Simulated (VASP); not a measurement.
# Al2Ru (I4/mmm) in VASP: notebook

Al2Ru is run at these levels: PBEsol; tasks: single point, relaxation of shape and atoms at fixed volume.

Everything below comes from runs of VASP 6.6.1. Logs are shortened: lines on timing, memory, paths and dates and some standing lists are left out, and cuts for length are marked.

## (1) The cell of the first run

Symmetry: I4/mmm, No. 139, tetragonal system. Conventional cell: a = 3.121 Å, b = 3.121 Å, c = 8.423 Å, α = 90.00°, β = 90.00°, γ = 90.00°. Within 3.4 Å of Al (site symmetry 4mm) lie 5 Ru at 2.58 to 2.87 Å and 9 Al at 2.68 to 3.12 Å. Within 3.4 Å of Ru (site symmetry 4/mmm) lie 10 Al at 2.58 to 2.87 Å and 4 Ru at 3.12 Å.

## (2) Single point, PBEsol

Contents of INCAR:

```
SYSTEM = Al2Ru
PREC = Accurate ; ENCUT = 520
EDIFF = 1E-7 ; ISMEAR = 0
SIGMA = 0.1 ; LREAL = .False.
LASPH = .True. ; NELM = 100
ALGO = Fast ; ISIF = 2
LWAVE = .False. ; LCHARG = .False.
GGA = PS ; NBANDS = 29
```

Contents of KPOINTS:

```
Automatic mesh
0
Gamma
  10 8 10
  0 0 0
```

Contents of POSCAR:

```
Al2Ru
1.0
   -3.1213577630     -3.1213577630      0.0000000000
   -3.1213577630      3.1213577630      0.0000000000
    1.5606788815      1.5606788815     -4.2115520768
Al Ru
4 2
Direct
    0.8409239176      0.5000000000      0.6818478351
    0.3409239176      0.0000000000      0.6818478351
    0.1590760824      0.5000000000      0.3181521649
    0.6590760824      0.0000000000      0.3181521649
    0.5000000000      0.5000000000      0.0000000000
    1.0000000000      0.0000000000      0.0000000000
```

Potentials or basis: VASP PAW PBE potentials, release 64 (Al, Ru_pv).

The run is started by

```bash
$ cat potpaw_PBE.64/Al/POTCAR potpaw_PBE.64/Ru_pv/POTCAR > POTCAR
$ mpirun -np 1 vasp_std > vasp.out
```

OUTCAR:

```text
SYSTEM = Al2Ru
   PREC = Accurate
   ENCUT = 520
   EDIFF = 1E-7
   ISMEAR = 0
   LREAL = .False.
   LASPH = .True.
   NELM = 100
   ISIF = 2
   GGA = PS

 ion  position               nearest neighbor table
   1  0.841  0.500  0.682-   5 2.58   6 2.58   6 2.58   5 2.58   3 2.68   3 2.69   4 2.69   4 2.69
                             3 2.69   5 2.87   2 3.12   2 3.12   2 3.12   2 3.12
   2  0.341  0.000  0.682-   6 2.58   5 2.58   5 2.58   6 2.58   4 2.68   4 2.69   3 2.69   3 2.69
                             4 2.69   6 2.87   1 3.12   1 3.12   1 3.12   1 3.12
   3  0.159  0.500  0.318-   5 2.58   6 2.58   6 2.58   5 2.58   1 2.68   1 2.69   2 2.69   2 2.69
                             1 2.69   5 2.87   4 3.12   4 3.12   4 3.12   4 3.12
   4  0.659  0.000  0.318-   6 2.58   5 2.58   5 2.58   6 2.58   2 2.68   2 2.69   1 2.69   1 2.69
                             2 2.69   6 2.87   3 3.12   3 3.12   3 3.12   3 3.12
   5  0.500  0.500  0.000-   3 2.58   1 2.58   4 2.58   2 2.58   4 2.58   2 2.58   1 2.58   3 2.58
                             3 2.87   1 2.87   6 3.12   6 3.12   6 3.12   6 3.12
   6  0.000  0.000  0.000-   4 2.58   2 2.58   3 2.58   1 2.58   3 2.58   1 2.58   4 2.58   2 2.58
                             4 2.87   2 2.87   5 3.12   5 3.12   5 3.12   5 3.12

  LATTYP: Found a base centered orthorhombic cell.
 ALAT       =     4.4142664815
 B/A-ratio  =     1.9081548858
 C/A-ratio  =     1.0000000000

  Lattice vectors:

 A1 = (   1.5606788815,   1.5606788815,   4.2115520768)
 A2 = (   1.5606788815,   1.5606788815,  -4.2115520768)
 A3 = (  -3.1213577630,   3.1213577630,   0.0000000000)

Analysis of symmetry for initial positions (statically):
=====================================================================
 Subroutine PRICEL returns following result:

  LATTYP: Found a body centered tetragonal cell.
 ALAT       =     3.1213577630
 C/A-ratio  =     2.6985385185

  Lattice vectors:

 A1 = (   1.5606788815,  -1.5606788815,   4.2115520768)
 A2 = (  -1.5606788815,   1.5606788815,   4.2115520768)
 A3 = (  -1.5606788815,  -1.5606788815,  -4.2115520768)

   2 primitive cells build up your supercell.

 Routine SETGRP: Setting up the symmetry group for a
 base centered orthorhombic supercell.

 Subroutine GETGRP returns: Found  8 space group operations
 (whereof  8 operations were pure point group operations)
 out of a pool of  8 trial point group operations.

The static configuration has the point symmetry D_2h.

Analysis of symmetry for dynamics (positions and initial velocities):
=====================================================================
 Subroutine PRICEL returns following result:

  LATTYP: Found a body centered tetragonal cell.
 ALAT       =     3.1213577630
 C/A-ratio  =     2.6985385185

  Lattice vectors:

 A1 = (   1.5606788815,  -1.5606788815,   4.2115520768)
 A2 = (  -1.5606788815,   1.5606788815,   4.2115520768)
 A3 = (  -1.5606788815,  -1.5606788815,  -4.2115520768)

   2 primitive cells build up your supercell.

 Routine SETGRP: Setting up the symmetry group for a
 base centered orthorhombic supercell.

 Subroutine GETGRP returns: Found  8 space group operations
 (whereof  8 operations were pure point group operations)
 out of a pool of  8 trial point group operations.

The dynamic configuration has the point symmetry D_2h.

 Subroutine INISYM returns: Found  8 space group operations
 (whereof  8 operations are pure point group operations),
 and found     2 'primitive' translations

----------------------------------------------------------------------------------------

                                     Primitive cell

  volume of cell :      41.0326

  direct lattice vectors                    reciprocal lattice vectors
     1.560678882 -1.560678881  4.211552077     0.000000000 -0.320373400  0.118721077
    -1.560678881  1.560678881  4.211552077    -0.320373400  0.000000000  0.118721077
    -1.560678882 -1.560678882 -4.211552077    -0.320373400 -0.320373400  0.000000000

  length of vectors
     4.754851001  4.754851001  4.754851001     0.341663299  0.341663299  0.453076408

  position of ions in fractional coordinates (direct lattice)
     0.659076083  0.659076083  0.000000000
     0.340923917  0.340923917  1.000000000
     1.000000000  1.000000000  1.000000000

  ion indices of the primitive-cell ions
   primitive index   ion index
                 1           1
                 2           3
                 3           5

----------------------------------------------------------------------------------------

 KPOINTS: Automatic mesh

Automatic generation of k-mesh.
 Grid dimensions read from file:
 generate k-points for:   10    8   10

 Generating k-lattice:

  Cartesian coordinates                     Fractional coordinates (reciprocal lattice)
    -0.016018670 -0.016018670 -0.011872108     0.100000000  0.000000000  0.000000000
    -0.020023338  0.020023338  0.000000000     0.000000000  0.125000000  0.000000000
     0.000000000  0.000000000 -0.023744215     0.000000000  0.000000000  0.100000000

  Length of vectors
     0.025576210  0.028317275  0.023744215

  Shift w.r.t. Gamma in fractional coordinates (k-lattice)
     0.000000000  0.000000000  0.000000000

 Subroutine IBZKPT returns following result:
 ===========================================

 Found    155 irreducible k-points:

 Following reciprocal coordinates:
            Coordinates               Weight
  0.000000  0.000000  0.000000      1.000000
  0.100000  0.000000 -0.000000      4.000000
  0.200000  0.000000 -0.000000      4.000000
  0.300000  0.000000 -0.000000      4.000000
  0.400000  0.000000 -0.000000      4.000000
  0.500000  0.000000 -0.000000      2.000000
[... 16 lines left out ...]
  0.400000  0.375000 -0.000000      8.000000
  0.500000  0.375000 -0.000000      4.000000
 [... further k-points ...]
   k-points           NKPTS =    155   k-points in BZ     NKDIM =    155   number of bands    NBANDS=     29
   number of dos      NEDOS =    301   number of ions     NIONS =      6
   total plane-waves  NPLWV =  46656
   dimension x,y,z NGX =    36 NGY =   36 NGZ =   36
   dimension x,y,z NGXF=    72 NGYF=   72 NGZF=   72
   ions per type =               4   2
   NGX,Y,Z   is equivalent  to a cutoff of  13.56, 13.56, 12.59 a.u.
   NGXF,Y,Z  is equivalent  to a cutoff of  27.12, 27.12, 25.17 a.u.
 SYSTEM =  Al2Ru
   PREC   = accura    normal or accurate (medium, high low for compatibility)
   ISTART =      0    job   : 0-new  1-cont  2-samecut
   ICHARG =      2    charge: 1-file 2-atom 10-const
   ISPIN  =      1    spin polarized calculation?
   LNONCOLLINEAR =      F non collinear calculations
   LSORBIT =      F    spin-orbit coupling
   LASPH  =      T    aspherical Exc in radial PAW
   ENCUT  =  520.0 eV  38.22 Ry    6.18 a.u.   8.21  8.21  8.84*2*pi/ulx,y,z
   NELM   =    100;   NELMIN=  2; NELMDL= -5     # of ELM steps
   EDIFF  = 0.1E-06   stopping-criterion for ELM
   LREAL  =      F    real-space projection
   EDIFFG = 0.1E-05   stopping-criterion for IOM
   NSW    =      0    number of steps for IOM
   IBRION =     -1    ionic relax: 0-MD 1-quasi-New 2-CG
   NFREE  =      0    steps in history (QN), initial steepest desc. (CG)
   ISIF   =      2    stress and relaxation
   ISYM   =      2    0-nonsym 1-usesym 2-fastsym
   POTIM  = 0.5000    time-step for ionic-motion
   TEBEG  =    0.0;   TEEND  =   0.0 temperature during run
   PSTRESS=    0.0 pullay stress
   NELECT =      40.0000    total number of electrons
   NUPDOWN=      -1.0000    fix difference up-down
   EMIN   =  10.00;   EMAX   =-10.00  energy-range for DOS
   EFERMI =   0.00;   METHOD = LEGACY
   ISMEAR =     0;   SIGMA  =   0.10  broadening in eV -4-tet -1-fermi 0-gaus
   EFERMI_NEDOS =   21; number of points for ismear=-14 and -15
   IALGO  =     68    algorithm
   IMIX   =      4    mixing-type and parameters
     AMIX     =   0.40;   BMIX     =  1.00
     AMIX_MAG =   1.60;   BMIX_MAG =  1.00
  volume/ion in A,a.u.               =      13.68        92.30
  Fermi-wavevector in a.u.,A,eV,Ry     =   1.288373  2.434673 22.584391  1.659906
  Thomas-Fermi vector in A             =   2.420331
   LORBIT       =      0    0 simple, 1 ext, 2 COOP (PROOUT), +10 PAW based schemes
   GGA     = PS    functional components
   LHFCALC =     F    Hartree Fock is set to
   AEXX    =    0.0000 exact exchange contribution
   IVDW    =     0    specifies the selected vdW correction
   LEPSILON=     F    determine dielectric tensor
   LRPA    =     F    only Hartree local field effects (RPA)
 non-spin polarized calculation
 RMM-DIIS sequential band-by-band and
 Gauss-broadening in eV      SIGMA  =   0.10
  energy-cutoff  :      520.00
  volume of cell :       82.07
 maximum number of plane-waves:      2234
 NGX is ok and might be reduce to    36
   NGX = 17   NGY = 17   NGZ = 17

 number of electron      40.0000004 magnetization

 Free energy of the ion-electron system (eV)
  ---------------------------------------------------
  ext. energy  EPLUGINS =         0.00000000
  ---------------------------------------------------
  free energy    TOTEN  =       -40.65945062 eV

  energy without entropy =      -40.65710279  energy(sigma->0) =      -40.65827671

 E-fermi :  10.5639     XC(G=0): -12.0312

 val. band max:       10.4371297122   @ k =   0.4000   0.0000   0.3000
 cond. band min:      10.5667784686   @ k =  -0.3000   0.0000   0.1000
 fundamental gap:      0.1296487563
 Fermi energy:        10.5639108204

 k-point     1 :       0.0000    0.0000    0.0000
  band No.  band energies     occupation
      1     -32.1497      2.00000
      2     -32.1494      2.00000
      3     -32.0320      2.00000
      4     -32.0320      2.00000
      5     -31.9470      2.00000
      6     -31.9215      2.00000
[... 21 lines left out ...]
     28      16.3647      0.00000
     29      16.6529      0.00000

 k-point     2 :       0.1000    0.0000   -0.0000
  band No.  band energies     occupation
      1     -32.1468      2.00000
      2     -32.1468      2.00000
      3     -32.0352      2.00000
      4     -32.0349      2.00000
      5     -31.9464      2.00000
      6     -31.9221      2.00000
[... 696 lines left out ...]
 k-point    24 :       0.5000    0.3750   -0.0000
  band No.  band energies     occupation
      1     -32.1598      2.00000
      2     -32.1598      2.00000
      3     -32.0258      2.00000
      4     -32.0258      2.00000
      5     -31.9342      2.00000
      6     -31.9342      2.00000
[... 21 lines left out ...]
     28      16.6738      0.00000
     29      18.3575      0.00000

 [... further k-points ...]

------------------------ aborting loop because EDIFF is reached ----------------------------------------

  FORCE on cell =-STRESS in cart. coord.  units (eV):
  Direction    XX          YY          ZZ          XY          YZ          ZX
  --------------------------------------------------------------------------------------
  -------------------------------------------------------------------------------------
  Total        0.0368267      0.0368267      0.0268321      0.0089549      0.0000000      0.0000000
  in kB        0.7189753      0.7189753      0.5238489      0.1748284      0.0000000      0.0000000
  external PRESSURE =       0.6539332 kB  Pullay stress =       0.0000000 kB

 VOLUME and BASIS-vectors are now :
 -----------------------------------------------------------------------------
  energy-cutoff  :      520.00
  volume of cell :       82.07
      direct lattice vectors                 reciprocal lattice vectors
    -3.121357763 -3.121357763  0.000000000    -0.160186700 -0.160186700 -0.118721077
    -3.121357763  3.121357763  0.000000000    -0.160186700  0.160186700  0.000000000
     1.560678881  1.560678881 -4.211552077     0.000000000  0.000000000 -0.237442155

 POSITION                                       TOTAL-FORCE (eV/Angst)
 -----------------------------------------------------------------------------------
     -3.12136     -0.00000     -2.87164        -0.000000     -0.000000      0.000131
     -0.00000     -0.00000     -2.87164        -0.000000     -0.000000      0.000131
     -1.56068      1.56068     -1.33991         0.000000      0.000000     -0.000131
     -1.56068     -1.56068     -1.33991         0.000000      0.000000     -0.000131
     -3.12136      0.00000      0.00000        -0.000000      0.000000      0.000000
      0.00000      0.00000      0.00000        -0.000000      0.000000      0.000000
 -----------------------------------------------------------------------------------
    total drift:                               -0.000000      0.000000      0.000000

  FREE ENERGIE OF THE ION-ELECTRON SYSTEM (eV)
  ---------------------------------------------------
  free  energy   TOTEN  =       -40.6594506222 eV

  energy  without entropy=      -40.6571027878  energy(sigma->0) =      -40.65827671
```

Wall time 6.1 min (1 thread of Intel Xeon Platinum 8259CL at 2.50GHz (Skylake/Cascade Lake), shared host); peak memory 0.42 GiB.

What came out:

```
Free energy            : -40.6595 eV
Pressure               : 0.1 GPa
Band gap on the k mesh : zero (bands 20 and 21 overlap by 0.14 eV)
```

Levels at points of the mesh, in eV from the Fermi level:
```csv
k point,band 18,band 19,band 20,band 21,band 22,band 23
"(0.00, 0.00, 0.00)",-1.28,-0.98,-0.36,0.25,1.82,2.02
"(0.50, 0.00, 0.00)",-2.46,-1.28,-1.28,1.23,1.23,2.38
"(0.00, 0.50, 0.00)",-2.59,0.14,0.14,2.41,2.41,2.71
"(0.50, 0.50, 0.00)",-2.58,-1.44,-1.44,0.56,0.56,3.06
"(0.00, 0.00, 0.50)",-1.28,-0.96,-0.36,0.25,1.82,2.02
"(0.00, 0.50, 0.50)",-2.34,-1.48,-1.48,0.33,0.33,2.03
```

Caveat: the PAW data sets were made with another functional, which shifts forces and pressure a little.

(Part 1 of 2 ends here.)
